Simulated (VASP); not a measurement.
Wanted: the native input for a VASP 6.6.1 run.

| Property | Result |
| --- | --- |
| Task | single point |
| Functional | PBE |
| Potentials or basis | VASP PAW PBE potentials, release 64 (Sr_sv, B) |
| Cutoff | 500 eV |
| k mesh | 6 × 6 × 7 |
| Occupations | methfessel-paxton, width 0.0103 eV |
| Spin | no spin polarisation |
| Dipole correction | no |
| Further INCAR settings | ALGO = Normal; EDIFF = 1e-06; NBANDS = 21 |

The structure of SrB lies in POSCAR:

```
SrB
1.0
    4.4704880000      0.0000000000      0.0000000000
    2.2352440000     -5.2433370000      0.0000000000
    0.0000000000      0.0000000000     -3.7392900000
Sr B
2 2
Direct
    0.3600000000      0.2800000000      0.7500000000
    0.6400000000      0.7200000000      0.2500000000
    0.0660000000      0.8680000000      0.7500000000
    0.9340000000      0.1320000000      0.2500000000
```

One way to write it, as run:

INCAR

```
ALGO = Normal ; EDIFF = 1E-6
ENCUT = 500 ; GGA = PE
GGA_COMPAT = False ; ISIF = 2
ISMEAR = 1 ; LASPH = True
LCHARG = False ; LREAL = False
LWAVE = False ; NBANDS = 21
NELM = 120 ; PREC = Accurate
SIGMA = 0.0103
```

KPOINTS

```
k-points
0
Gamma
  6 6 7
```

Potentials or basis: VASP PAW PBE potentials, release 64 (Sr_sv, B).

Launch:

```console
$ cat potpaw_PBE.64/Sr_sv/POTCAR potpaw_PBE.64/B/POTCAR > POTCAR
$ mpirun -np 1 vasp_std > vasp.out
```

Results of the run:

```
Pressure               : -2.7 GPa
Largest force          : 2.083 eV/Å
Band gap on the k mesh : zero (bands 13 and 14 overlap by 0.59 eV)
```

Caveat: forces of over 1 eV/Å act on the atoms, so gaps and moduli don't describe the material at rest.

It took 110 s on 1 thread of Intel Xeon 8481C (shared host), peak memory 0.24 GiB.
